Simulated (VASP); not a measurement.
# RuBrCl in VASP: a series of runs

Runs on RuBrCl. Level: r2SCAN. Tasks: single point.

Program: VASP 6.6.1. These are calculated values, not measurements. Logs are shortened: lines on timing, memory, paths and dates and some standing lists are left out, and cuts for length are marked.

## Step 1: The cell of the first run

The cell holds a slab with vacuum, 3 atoms: a = 3.662 Å, b = 3.662 Å, c = 29.956 Å, α = 90.00°, β = 90.00°, γ = 120.00°.

## Step 2: Single point, r2SCAN

The input, POSCAR:

```
RuBrCl
1.0
    3.6616474720      0.0000000000      0.0000000000
   -1.8308237360      3.1710797305      0.0000000000
    0.0000000000      0.0000000000     29.9556252544
Ru Cl Br
1 1 1
Direct
    0.0000000000      0.0000000000      0.3014584007
    0.3333333333      0.6666666667      0.3431505609
    0.6666666667      0.3333333333      0.2567242528
```

The input, INCAR.step1:

```
ALGO     = Normal         # electronic algorithm
DIPOL    = 0.5 0.5 0.300
EDIFF    = 1E-4           # SCF threshold, eV
ENCUT    = 520            # plane-wave cutoff, eV
GGA      = PE             # functional
IDIPOL   = 3            
ISMEAR   = -1             # smearing method
LASPH    = T              # aspherical terms in the spheres
LCHARG   = F              # write CHGCAR
LDIPOL   = T            
LREAL    = F              # projectors in reciprocal space
LWAVE    = T              # write WAVECAR
NBANDS   = 21             # bands
NELM     = 60             # most SCF steps
PREC     = Accurate       # precision mode
SIGMA    = 0.02           # smearing width, eV
```

The input, INCAR.step2:

```
ALGO     = Normal         # electronic algorithm
DIPOL    = 0.5 0.5 0.300
EDIFF    = 1E-6           # SCF threshold, eV
ENCUT    = 520            # plane-wave cutoff, eV
IDIPOL   = 3            
ISIF     = 2              # what is computed and relaxed
ISMEAR   = -1             # smearing method
ISTART   = 1            
LASPH    = T              # aspherical terms in the spheres
LCHARG   = F              # write CHGCAR
LDIPOL   = T            
LMIXTAU  = T            
LREAL    = F              # projectors in reciprocal space
LWAVE    = F              # write WAVECAR
METAGGA  = R2SCAN         # meta-GGA
NBANDS   = 21             # bands
NELM     = 60             # most SCF steps
PREC     = Accurate       # precision mode
SIGMA    = 0.02           # smearing width, eV
```

The input, KPOINTS:

```
k-points
0
Gamma
  12 12 1
```

Potentials or basis: VASP PAW PBE potentials, release 64 (Ru_pv, Cl, Br).

The run is started by

```console
$ cat potpaw_PBE.64/Ru_pv/POTCAR potpaw_PBE.64/Cl/POTCAR potpaw_PBE.64/Br/POTCAR > POTCAR
$ cp INCAR.step1 INCAR
$ mpirun -np 1 vasp_std > vasp.out
$ cp INCAR.step2 INCAR
$ mpirun -np 1 vasp_std > vasp.out
```

OUTCAR:

```text
EDIFF = 1E-6
   ENCUT = 520
   ISIF = 2
   ISMEAR = -1
   ISTART = 1
   LASPH = T
   LREAL = F
   METAGGA = R2SCAN
   NELM = 60
   PREC = Accurate

 ion  position               nearest neighbor table
   1  0.000  0.000  0.301-   2 2.46   2 2.46   2 2.46   3 2.50   3 2.50   3 2.50
   2  0.333  0.667  0.343-   1 2.46   1 2.46   1 2.46
   3  0.667  0.333  0.257-   1 2.50   1 2.50   1 2.50

  LATTYP: Found a hexagonal cell.
 ALAT       =     3.6616474720
 C/A-ratio  =     8.1809145974

  Lattice vectors:

 A1 = (   3.6616474720,   0.0000000000,   0.0000000000)
 A2 = (  -1.8308237360,   3.1710797305,   0.0000000000)
 A3 = (   0.0000000000,   0.0000000000,  29.9556252544)

Analysis of symmetry for initial positions (statically):
=====================================================================
 Subroutine PRICEL returns:
 Original cell was already a primitive cell.

 Routine SETGRP: Setting up the symmetry group for a
 hexagonal supercell.

 Subroutine GETGRP returns: Found  6 space group operations
 (whereof  6 operations were pure point group operations)
 out of a pool of 24 trial point group operations.

The static configuration has the point symmetry C_3v.

Analysis of symmetry for dynamics (positions and initial velocities):
=====================================================================
 Subroutine PRICEL returns:
 Original cell was already a primitive cell.

 Routine SETGRP: Setting up the symmetry group for a
 hexagonal supercell.

 Subroutine GETGRP returns: Found  6 space group operations
 (whereof  6 operations were pure point group operations)
 out of a pool of 24 trial point group operations.

The dynamic configuration has the point symmetry C_3v.

 Subroutine INISYM returns: Found  6 space group operations
 (whereof  6 operations are pure point group operations),
 and found     1 'primitive' translations

----------------------------------------------------------------------------------------

                                     Primitive cell

  volume of cell :     347.8260

  direct lattice vectors                    reciprocal lattice vectors
     3.661647472  0.000000000  0.000000000     0.273101113  0.157675001  0.000000000
    -1.830823736  3.171079730  0.000000000     0.000000000  0.315350002  0.000000000
     0.000000000  0.000000000 29.955625254     0.000000000  0.000000000  0.033382712

  length of vectors
     3.661647472  3.661647472 29.955625254     0.315350002  0.315350002  0.033382712

  position of ions in fractional coordinates (direct lattice)
     0.000000000  0.000000000  0.301458401
     0.333333333  0.666666667  0.343150561
     0.666666667  0.333333333  0.256724253

  ion indices of the primitive-cell ions
   primitive index   ion index
                 1           1
                 2           2
                 3           3

----------------------------------------------------------------------------------------

 KPOINTS: k-points

Automatic generation of k-mesh.
 Grid dimensions read from file:
 generate k-points for:   12   12    1

 Generating k-lattice:

  Cartesian coordinates                     Fractional coordinates (reciprocal lattice)
     0.022758426  0.013139583  0.000000000     0.083333333  0.000000000  0.000000000
     0.000000000  0.026279167  0.000000000     0.000000000  0.083333333  0.000000000
     0.000000000  0.000000000  0.033382712     0.000000000  0.000000000  1.000000000

  Length of vectors
     0.026279167  0.026279167  0.033382712

  Shift w.r.t. Gamma in fractional coordinates (k-lattice)
     0.000000000  0.000000000  0.000000000

 Subroutine IBZKPT returns following result:
 ===========================================

 Found     19 irreducible k-points:

 Following reciprocal coordinates:
            Coordinates               Weight
  0.000000  0.000000  0.000000      1.000000
  0.083333 -0.000000  0.000000      6.000000
  0.166667 -0.000000  0.000000      6.000000
  0.250000 -0.000000  0.000000      6.000000
  0.333333 -0.000000  0.000000      6.000000
  0.416667 -0.000000  0.000000      6.000000
[... 11 lines left out ...]
  0.333333  0.250000  0.000000     12.000000
  0.333333  0.333333  0.000000      2.000000
   k-points           NKPTS =     19   k-points in BZ     NKDIM =     19   number of bands    NBANDS=     21
   number of dos      NEDOS =    301   number of ions     NIONS =      3
   total plane-waves  NPLWV = 175616
   dimension x,y,z NGX =    28 NGY =   28 NGZ =  224
   dimension x,y,z NGXF=    56 NGYF=   56 NGZF=  448
   ions per type =               1   1   1
   NGX,Y,Z   is equivalent  to a cutoff of  12.71, 12.71, 12.43 a.u.
   NGXF,Y,Z  is equivalent  to a cutoff of  25.43, 25.43, 24.86 a.u.
 SYSTEM =  unknown system
   PREC   = accura    normal or accurate (medium, high low for compatibility)
   ISTART =      1    job   : 0-new  1-cont  2-samecut
   ICHARG =      0    charge: 1-file 2-atom 10-const
   ISPIN  =      1    spin polarized calculation?
   LNONCOLLINEAR =      F non collinear calculations
   LSORBIT =      F    spin-orbit coupling
   LASPH  =      T    aspherical Exc in radial PAW
   ENCUT  =  520.0 eV  38.22 Ry    6.18 a.u.   6.81  6.81 55.70*2*pi/ulx,y,z
   NELM   =     60;   NELMIN=  2; NELMDL=  0     # of ELM steps
   EDIFF  = 0.1E-05   stopping-criterion for ELM
   LREAL  =      F    real-space projection
   EDIFFG = 0.1E-04   stopping-criterion for IOM
   NSW    =      0    number of steps for IOM
   IBRION =     -1    ionic relax: 0-MD 1-quasi-New 2-CG
   NFREE  =      0    steps in history (QN), initial steepest desc. (CG)
   ISIF   =      2    stress and relaxation
   ISYM   =      2    0-nonsym 1-usesym 2-fastsym
   POTIM  = 0.5000    time-step for ionic-motion
   TEBEG  =    0.0;   TEEND  =   0.0 temperature during run
   PSTRESS=    0.0 pullay stress
   NELECT =      28.0000    total number of electrons
   NUPDOWN=      -1.0000    fix difference up-down
   EMIN   =  10.00;   EMAX   =-10.00  energy-range for DOS
   EFERMI =   0.00;   METHOD = LEGACY
   ISMEAR =    -1;   SIGMA  =   0.02  broadening in eV -4-tet -1-fermi 0-gaus
   EFERMI_NEDOS =   21; number of points for ismear=-14 and -15
   IALGO  =     38    algorithm
   IMIX   =      4    mixing-type and parameters
     AMIX     =   0.40;   BMIX     =  1.00
     AMIX_MAG =   1.60;   BMIX_MAG =  1.00
  volume/ion in A,a.u.               =     115.94       782.42
  Fermi-wavevector in a.u.,A,eV,Ry     =   0.706871  1.335792  6.798376  0.499667
  Thomas-Fermi vector in A             =   1.792767
   LORBIT       =      0    0 simple, 1 ext, 2 COOP (PROOUT), +10 PAW based schemes
   METAGGA = R2SCAN    functional components
   LHFCALC =     F    Hartree Fock is set to
   AEXX    =    0.0000 exact exchange contribution
   IVDW    =     0    specifies the selected vdW correction
   LEPSILON=     F    determine dielectric tensor
   LRPA    =     F    only Hartree local field effects (RPA)
 non-spin polarized calculation
  energy-cutoff  :      520.00
  volume of cell :      347.83
 maximum number of plane-waves:      9402
 NGX is ok and might be reduce to    28
   NGX = 13   NGY = 13   NGZ =111

 number of electron      28.0000002 magnetization

 dipolmoment           0.000000      0.000000      0.042497 electrons x Angstroem

 Free energy of the ion-electron system (eV)
  ---------------------------------------------------
  ext. energy  EPLUGINS =         0.00000000
  ---------------------------------------------------
  free energy    TOTEN  =       -45.84131295 eV

  energy without entropy =      -45.84131295  energy(sigma->0) =      -45.84131295

 E-fermi :  -2.7821     XC(G=0):  -2.1370

 val. band max:       -3.3760834061   @ k =   0.2500  -0.0000   0.0000
 cond. band min:      -1.7587916394   @ k =   0.2500  -0.0000   0.0000
 fundamental gap:      1.6172917667
 Fermi energy:        -2.7821477847

 k-point     1 :       0.0000    0.0000    0.0000
  band No.  band energies     occupation
      1     -46.5218      2.00000
      2     -46.5218      2.00000
      3     -46.4656      2.00000
      4     -20.9074      2.00000
      5     -19.9290      2.00000
      6      -9.5486      2.00000
[... 13 lines left out ...]
     20       2.2209      0.00000
     21       2.4353      0.00000

 k-point     2 :       0.0833   -0.0000    0.0000
  band No.  band energies     occupation
      1     -46.5245      2.00000
      2     -46.5225      2.00000
      3     -46.4651      2.00000
      4     -20.8594      2.00000
      5     -19.9304      2.00000
      6      -9.4870      2.00000
[... 13 lines left out ...]
     20       2.5011      0.00000
     21       2.5619      0.00000

 k-point     3 :       0.1667   -0.0000    0.0000
  band No.  band energies     occupation
      1     -46.5320      2.00000
      2     -46.5242      2.00000
      3     -46.4637      2.00000
      4     -20.7248      2.00000
      5     -19.9344      2.00000
      6      -9.3338      2.00000
[... 13 lines left out ...]
     20       2.8225      0.00000
     21       2.9310      0.00000
[... 337 lines left out ...]
 k-point    18 :       0.3333    0.2500    0.0000
  band No.  band energies     occupation
      1     -46.5549      2.00000
      2     -46.5431      2.00000
      3     -46.4574      2.00000
      4     -20.0762      2.00000
      5     -19.9102      2.00000
      6      -9.6143      2.00000
[... 13 lines left out ...]
     20       5.3774      0.00000
     21       5.5941      0.00000

 k-point    19 :       0.3333    0.3333    0.0000
  band No.  band energies     occupation
      1     -46.5503      2.00000
      2     -46.5494      2.00000
      3     -46.4572      2.00000
      4     -20.0622      2.00000
      5     -19.8948      2.00000
      6      -9.3108      2.00000
[... 13 lines left out ...]
     20       5.4361      0.00000
     21       5.7086      0.00000

------------------------ aborting loop because EDIFF is reached ----------------------------------------

 vacuum level on the upper side and lower side of the slab       (xc-potential included)         0.323        -0.328

  FORCE on cell =-STRESS in cart. coord.  units (eV):
  Direction    XX          YY          ZZ          XY          YZ          ZX
  --------------------------------------------------------------------------------------
  -------------------------------------------------------------------------------------
  Total        0.0578379      0.0578379      0.0288970      0.0000000      0.0000000     -0.0000000
  in kB        0.2664166      0.2664166      0.1331071      0.0000000      0.0000000     -0.0000000
  external PRESSURE =       0.2219801 kB  Pullay stress =       0.0000000 kB

 VOLUME and BASIS-vectors are now :
 -----------------------------------------------------------------------------
  energy-cutoff  :      520.00
  volume of cell :      347.83
      direct lattice vectors                 reciprocal lattice vectors
     3.661647472  0.000000000  0.000000000     0.273101113  0.157675001  0.000000000
    -1.830823736  3.171079730  0.000000000     0.000000000  0.315350002  0.000000000
     0.000000000  0.000000000 29.955625254     0.000000000  0.000000000  0.033382712

 POSITION                                       TOTAL-FORCE (eV/Angst)
 -----------------------------------------------------------------------------------
      0.00000      0.00000      9.03037        -0.000000      0.000000     -0.006814
     -0.00000      2.11405     10.27929         0.000000     -0.000000      0.026153
      1.83082      1.05703      7.69034        -0.000000     -0.000000     -0.019339
 -----------------------------------------------------------------------------------
    total drift:                                0.000000      0.000000      0.000126

  FREE ENERGIE OF THE ION-ELECTRON SYSTEM (eV)
  ---------------------------------------------------
  free  energy   TOTEN  =       -45.8413129508 eV

  energy  without entropy=      -45.8413129508  energy(sigma->0) =      -45.84131295

 vacuum level on the upper side and lower side of the slab         2.172         1.509
```

Wall time 20 min (1 thread of Oxide Virtual Turin-like, shared host); peak memory 0.51 GiB.

What came out:

```yaml
Free_energy: -45.8413 eV
Largest_force: 0.026 eV/Å
Band_gap_on_the_k_mesh: 1.62 eV
```

Forces on the atoms (eV/Å):
```
Ru   0.000  0.000 -0.007
Cl   0.000  0.000  0.026
Br   0.000  0.000 -0.019
```

Caveat: the PAW data sets were made with another functional, which shifts forces and pressure a little.

[end of part 1 of 2]
